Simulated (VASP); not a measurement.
# Pb (P6_3/mmc) in VASP: single point with LDA

Aim: the single point of Pb with LDA.

All numbers are computed with VASP 6.6.1; they aren't measurements. Logs are shortened: lines on timing, memory, paths and dates and some standing lists are left out, and cuts for length are marked.

### 1 The cell of the first run

It takes space group P6_3/mmc (No. 194, hexagonal). Conventional cell: a = 3.417 Å, b = 3.417 Å, c = 5.801 Å, α = 90.00°, β = 90.00°, γ = 120.00°. Pb (site symmetry -6m2) has 12 Pb at 3.42 to 3.51 Å within 4.5 Å.

This isn't the form of Pb at room conditions, which is fcc.

### 2 Single point, LDA

Input file INCAR:

```
PREC = Accurate
ENCUT = 500
EDIFF = 1E-6
ISMEAR = -1
SIGMA = 0.05
LREAL = F
LASPH = T
NELM = 120
ALGO = Normal
ISIF = 2
LWAVE = F
LCHARG = F
NBANDS = 21
GGA_COMPAT = F
```

Input file KPOINTS:

```
regular mesh
0
Gamma
  13 13 7
```

Input file POSCAR:

```
Pb
1.0
    3.4171577158      0.0000000000      0.0000000000
   -1.7085788579      2.9593453906      0.0000000000
    0.0000000000      0.0000000000      5.8008124766
Pb
2
Direct
    0.3333333333      0.6666666667      0.2500000000
    0.6666666667      0.3333333333      0.7500000000
```

Potentials or basis: VASP PAW LDA potentials, release 64 (Pb_d).

On the command line:

```bash
> cat potpaw_LDA.64/Pb_d/POTCAR > POTCAR
> mpirun -np 1 vasp_std > vasp.out
```

OUTCAR:

```text
PREC = Accurate
   ENCUT = 500
   EDIFF = 1E-6
   ISMEAR = -1
   LREAL = F
   LASPH = T
   NELM = 120
   ISIF = 2

 ion  position               nearest neighbor table
   1  0.333  0.667  0.250-   2 3.51   2 3.51   2 3.51   2 3.51   2 3.51   2 3.51
   2  0.667  0.333  0.750-   1 3.51   1 3.51   1 3.51   1 3.51   1 3.51   1 3.51

  LATTYP: Found a hexagonal cell.
 ALAT       =     3.4171577158
 C/A-ratio  =     1.6975547982

  Lattice vectors:

 A1 = (   3.4171577158,   0.0000000000,   0.0000000000)
 A2 = (  -1.7085788579,   2.9593453906,   0.0000000000)
 A3 = (   0.0000000000,   0.0000000000,   5.8008124766)

Analysis of symmetry for initial positions (statically):
=====================================================================
 Subroutine PRICEL returns:
 Original cell was already a primitive cell.

 Routine SETGRP: Setting up the symmetry group for a
 hexagonal supercell.

 Subroutine GETGRP returns: Found 24 space group operations
 (whereof 12 operations were pure point group operations)
 out of a pool of 24 trial point group operations.

The static configuration has the point symmetry D_3d.
 The point group associated with its full space group is D_6h.

Analysis of symmetry for dynamics (positions and initial velocities):
=====================================================================
 Subroutine PRICEL returns:
 Original cell was already a primitive cell.

 Routine SETGRP: Setting up the symmetry group for a
 hexagonal supercell.

 Subroutine GETGRP returns: Found 24 space group operations
 (whereof 12 operations were pure point group operations)
 out of a pool of 24 trial point group operations.

The dynamic configuration has the point symmetry D_3d.
 The point group associated with its full space group is D_6h.

 Subroutine INISYM returns: Found 24 space group operations
 (whereof 12 operations are pure point group operations),
 and found     1 'primitive' translations

----------------------------------------------------------------------------------------

                                     Primitive cell

  volume of cell :      58.6610

  direct lattice vectors                    reciprocal lattice vectors
     3.417157716  0.000000000  0.000000000     0.292640868  0.168956284  0.000000000
    -1.708578858  2.959345391  0.000000000     0.000000000  0.337912568  0.000000000
[... 81 lines left out ...]
   LSORBIT =      F    spin-orbit coupling
   LASPH  =      T    aspherical Exc in radial PAW
   ENCUT  =  500.0 eV  36.75 Ry    6.06 a.u.   6.23  6.23 10.58*2*pi/ulx,y,z
   NELM   =    120;   NELMIN=  2; NELMDL= -5     # of ELM steps
   EDIFF  = 0.1E-05   stopping-criterion for ELM
   LREAL  =      F    real-space projection
   EDIFFG = 0.1E-04   stopping-criterion for IOM
   NSW    =      0    number of steps for IOM
   IBRION =     -1    ionic relax: 0-MD 1-quasi-New 2-CG
   NFREE  =      0    steps in history (QN), initial steepest desc. (CG)
   ISIF   =      2    stress and relaxation
   ISYM   =      2    0-nonsym 1-usesym 2-fastsym
   POTIM  = 0.5000    time-step for ionic-motion
   TEBEG  =    0.0;   TEEND  =   0.0 temperature during run
   PSTRESS=    0.0 pullay stress
   NELECT =      28.0000    total number of electrons
   NUPDOWN=      -1.0000    fix difference up-down
   EMIN   =  10.00;   EMAX   =-10.00  energy-range for DOS
   EFERMI =   0.00;   METHOD = LEGACY
   ISMEAR =    -1;   SIGMA  =   0.05  broadening in eV -4-tet -1-fermi 0-gaus
   EFERMI_NEDOS =   21; number of points for ismear=-14 and -15
   IALGO  =     38    algorithm
   IMIX   =      4    mixing-type and parameters
     AMIX     =   0.40;   BMIX     =  1.00
     AMIX_MAG =   1.60;   BMIX_MAG =  1.00
  volume/ion in A,a.u.               =      29.33       197.93
  Fermi-wavevector in a.u.,A,eV,Ry     =   1.279414  2.417741 22.271370  1.636899
  Thomas-Fermi vector in A             =   2.411901
   LORBIT       =      0    0 simple, 1 ext, 2 COOP (PROOUT), +10 PAW based schemes
   GGA     = CA    functional components
   LHFCALC =     F    Hartree Fock is set to
   AEXX    =    0.0000 exact exchange contribution
   IVDW    =     0    specifies the selected vdW correction
   LEPSILON=     F    determine dielectric tensor
   LRPA    =     F    only Hartree local field effects (RPA)
 non-spin polarized calculation
  energy-cutoff  :      500.00
  volume of cell :       58.66
 maximum number of plane-waves:      1509
 NGX is ok and might be reduce to    28

 number of electron      27.9999997 magnetization

 Free energy of the ion-electron system (eV)
  ---------------------------------------------------
  ext. energy  EPLUGINS =         0.00000000
  ---------------------------------------------------
  free energy    TOTEN  =        -8.48468234 eV

  energy without entropy =       -8.47804652  energy(sigma->0) =       -8.48136443

 E-fermi :   7.3283     XC(G=0): -10.6154

 val. band max:        7.3080202813   @ k =   0.4615  -0.0000   0.1429
 cond. band min:       7.3863946167   @ k =   0.3077   0.0000   0.2857
 fundamental gap:      0.0783743354
 Fermi energy:         7.3283002739

 k-point     1 :       0.0000    0.0000    0.0000
  band No.  band energies     occupation
      1      -9.6950      2.00000
      2      -9.6763      2.00000
      3      -9.6453      2.00000
      4      -9.6453      2.00000
      5      -9.6249      2.00000
      6      -9.6249      2.00000
[... 565 lines left out ...]
     20      17.5418      0.00000
     21      17.6038      0.00000

 [... further k-points ...]

------------------------ aborting loop because EDIFF is reached ----------------------------------------

  FORCE on cell =-STRESS in cart. coord.  units (eV):
  Direction    XX          YY          ZZ          XY          YZ          ZX
  --------------------------------------------------------------------------------------
  -------------------------------------------------------------------------------------
  Total       -0.1929822     -0.1929822     -0.1924020      0.0000000      0.0000000      0.0000000
  in kB       -5.2708228     -5.2708228     -5.2549749      0.0000000      0.0000000      0.0000000
  external PRESSURE =      -5.2655402 kB  Pullay stress =       0.0000000 kB

 VOLUME and BASIS-vectors are now :
 -----------------------------------------------------------------------------
  energy-cutoff  :      500.00
  volume of cell :       58.66
      direct lattice vectors                 reciprocal lattice vectors
     3.417157716  0.000000000  0.000000000     0.292640868  0.168956284  0.000000000
    -1.708578858  2.959345391  0.000000000     0.000000000  0.337912568  0.000000000
     0.000000000  0.000000000  5.800812477     0.000000000  0.000000000  0.172389644

 POSITION                                       TOTAL-FORCE (eV/Angst)
 -----------------------------------------------------------------------------------
     -0.00000      1.97290      1.45020        -0.000000      0.000000      0.000000
      1.70858      0.98645      4.35061         0.000000     -0.000000      0.000000
 -----------------------------------------------------------------------------------
    total drift:                               -0.000000      0.000000      0.000000

  FREE ENERGIE OF THE ION-ELECTRON SYSTEM (eV)
  ---------------------------------------------------
  free  energy   TOTEN  =        -8.4846823422 eV

  energy  without entropy=       -8.4780465165  energy(sigma->0) =       -8.48136443
```

stdout:

```text
POSCAR found type information on POSCAR Pb
 POSCAR found :  1 types and       2 ions
 scaLAPACK will be used
 LDA part: xc-table for (Slater(with rela. corr.)+CA(PZ))
 , standard interpolation
 POSCAR, INCAR and KPOINTS ok, starting setup
 FFT: planning ... GRIDC
 FFT: planning ... GRID_SOFT
 FFT: planning ... GRID
 WAVECAR not read
 entering main loop
```

Wall time 40 s (1 thread of Intel Xeon (Emerald Rapids), shared host); peak memory 0.2 GiB.

What came out:

| Property | Result |
| --- | --- |
| Free energy | -8.4847 eV |
| Pressure | -0.5 GPa |
| Band gap on the k mesh | zero (bands 14 and 15 overlap by 7.69 eV) |

Levels at points of the mesh, in eV from the Fermi level:
| k point | band 12 | band 13 | band 14 | band 15 | band 16 | band 17 |
| --- | --- | --- | --- | --- | --- | --- |
| (0.00, 0.00, 0.00) | -8.47 | -4.38 | 6.21 | 6.21 | 7.03 | 7.93 |

Caveat: spin-orbit coupling is left out, which moves the levels of the heavy elements.

The gap in the log of VASP goes by the Fermi energy; the results here count the filled bands.